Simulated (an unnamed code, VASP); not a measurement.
# Two plane-wave programs on CsBr

Contents of POSCAR:

```
CsBr
1.0
    4.3195965033      0.0000000000      0.0000000000
    0.0000000000      4.3195965033      0.0000000000
    0.0000000000      0.0000000000      4.3195965033
Cs Br
1 1
Direct
    0.0000000000      0.0000000000      0.0000000000
    0.5000000000      0.5000000000      0.5000000000
```

The input INCAR.step1:

```
  PREC = Accurate
  ENCUT = 440
  EDIFF = 1E-5
  ISMEAR = 0
  SIGMA = 0.01
  LREAL = False
  LASPH = True
  NELM = 120
  ALGO = Normal
  ISIF = 2
  LWAVE = True
  NBANDS = 15
  GGA = PE
  GGA_COMPAT = False
```

File INCAR.step2:

```
  PREC = Accurate
  ENCUT = 440
  EDIFF = 1E-6
  ISMEAR = 0
  SIGMA = 0.01
  LREAL = False
  LASPH = True
  NELM = 120
  ALGO = Normal
  ISIF = 2
  LWAVE = False
  LCHARG = True
  METAGGA = R2SCAN
  LHFCALC = True
  AEXX = 0.25
  LMIXTAU = True
  PRECFOCK = Normal
  LELF = True
  LVHAR = True
  NBANDS = 15
  ISTART = 1
  GGA_COMPAT = False
```

KPOINTS

```
Automatic mesh
0
Gamma
  4 4 4
```

Input for the unnamed code:

```yaml
crystal:
  lattice:
    - [4.3195965033, 0.0, 0.0]
    - [0.0, 4.3195965033, 0.0]
    - [0.0, 0.0, 4.3195965033]
  atoms:
    - { symbol: Cs, position: [0.0, 0.0, 0.0] }
    - { symbol: Br, position: [0.5, 0.5, 0.5] }
kpoints:
  mp_grid: { grid: [4, 4, 4] }
  band_path:
    path: [[0.0, 0.0, 0.0], [0.0, 0.5, 0.0], [0.5, 0.5, 0.0], [0.5, 0.5, 0.5]]
    npoints: 1
hamiltonian:
  xc: r2scan0
scf:
  occupations: { method: fixed }
  n_extra_bands: 4
output:
  forces: true
  stress: true
  eigenvalues: true
```

Alike in both runs: task single point; functional r2SCAN0; k mesh 4 × 4 × 4; no spin polarisation.

|  | VASP | unnamed code |
| --- | --- | --- |
| version | VASP 6.6.1 | unnamed code |
| potentials or method | VASP PAW PBE potentials, release 64 (Cs_sv, Br) | plane waves, PAW |
| plane-wave cutoff (eV) | 440 | 500 |
| occupations | gaussian, width 0.01 eV | fixed |
| valence electrons in the cell | 16 | 16 |

|  | VASP | unnamed code | unnamed code less VASP |
| --- | --- | --- | --- |
| gap on the k mesh at the Fermi level (eV) | 6.74 | 6.74 | +0.001 |
| pressure (GPa) | -0.2 | -0.1 | +0.07 |

VASP's potentials were made for PBE, not for r2SCAN0. The unnamed code's warnings: stress exchange threshold loose, stress scf threshold loose.

Neither program's run includes spin-orbit coupling.

Run times:

- unnamed code: 39 s of wall time on 2 threads (processor not recorded), started by `dft run input.yaml --threads 2 --pin off --max-ram 2211MiB --backend cpu --events-out ev --progress --plain --runs-dir out`.

Each time is that of a single run on a shared host, so it is rough. A run may also have computed things that aren't shown. The unnamed code was a development build.
